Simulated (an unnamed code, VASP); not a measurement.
## Sr4O3 in VASP and in the unnamed code

Contents of INCAR:

```
SYSTEM = Sr4O3
ALGO = Normal ; EDIFF = 1E-7
EDIFFG = -0.04 ; ENCUT = 600
GGA = PE ; IBRION = 2
ISIF = 3 ; ISMEAR = 0
LASPH = .TRUE. ; LCHARG = .FALSE.
LREAL = .FALSE. ; LWAVE = .FALSE.
NELM = 80 ; NSW = 90
PREC = Accurate ; SIGMA = 0.1
```

KPOINTS

```
k-points
0
G
  6 6 2
  0 0 0
```

Contents of POSCAR:

```
Sr4O3
1.0
    4.9897755100      0.0000000000      0.0000000000
   -2.4948877500      4.3212723500      0.0000000000
    0.0000000000      0.0000000000      7.6967841900
Sr O
4 3
Direct
    0.3333333300      0.6666666700      0.7988516000
    0.6666666700      0.3333333300      0.7988516000
    0.6666666700      0.3333333300      0.2011484000
    0.3333333300      0.6666666700      0.2011484000
    0.5000000000      0.0000000000      0.0000000000
    0.0000000000      0.5000000000      0.0000000000
    0.5000000000      0.5000000000      0.0000000000
```

Input for the unnamed code:

```yaml
crystal:
  lattice:
    - [4.98977551, 0.0, 0.0]
    - [-2.49488775, 4.32127235, 0.0]
    - [0.0, 0.0, 7.69678419]
  atoms:
    - { symbol: Sr, position: [0.33333333, 0.66666667, 0.7988516] }
    - { symbol: Sr, position: [0.66666667, 0.33333333, 0.7988516] }
    - { symbol: Sr, position: [0.66666667, 0.33333333, 0.2011484] }
    - { symbol: Sr, position: [0.33333333, 0.66666667, 0.2011484] }
    - { symbol: O, position: [0.5, 0.0, 0.0] }
    - { symbol: O, position: [0.0, 0.5, 0.0] }
    - { symbol: O, position: [0.5, 0.5, 0.0] }
basis:
  ecutwfc: 420
kpoints:
  mp_grid: { grid: [6, 6, 2] }
hamiltonian:
  xc: pbe
scf:
  occupations: { method: gaussian, width: 0.1 }
  lower_state_search: "off"
output:
  forces: true
  stress: true
  eigenvalues: true
relax:
  adjacent_minimum: "off"
  f_tol: 0.04
  max_steps: 70
  cell: { stress_tol: 0.4 }
```

Alike in both runs: task relaxation of cell and atoms; functional PBE; k mesh 6 × 6 × 2; occupations gaussian, width 0.1 eV; no spin polarisation.

```csv
,VASP,unnamed code
version,VASP 6.6.1,unnamed code
potentials or method,"VASP PAW PBE potentials, release 64 (Sr_sv, O), cutoff 600 eV","scalar-relativistic, plane waves, PAW"
valence electrons in the cell,58,58
```

|  | VASP | unnamed code | unnamed code less VASP |
| --- | --- | --- | --- |
| gap on the k mesh at the Fermi level, each at its own relaxed structure (eV) | none | none | - |
| relaxed volume (Å³/atom) | 37.68 | 38.96 | +1.272 |
| relaxed length of the cell vector where the two differ most in proportion (Å) | 6.384 | 6.479 | +0.0953 |

A gap of «none» marks a metal or a gap that the smearing closes.

The k mesh is coarse, so the values compare programs but aren't converged. Noted on VASP's run: the volume moved by over 15 %.

Run times:

|  | VASP | unnamed code |
| --- | --- | --- |
| wall time | not given | 63 s |
| run on | 1 core | 1 thread |
| processor | Intel Xeon Platinum 8375C (Ice Lake) | Intel Xeon at 2.7 GHz |
| launch command | `mpirun -np 1 vasp_std > vasp.out` | `dft run input.yaml --threads 1 --pin off --max-ram 2560MiB --backend cpu --events-out ev --progress --plain --runs-dir out` |

Each time is that of a single run on a shared host, so it is rough. The unnamed code's time covers its whole relaxation, of 12 steps. The unnamed code was a development build. These times show the scale of the cost.
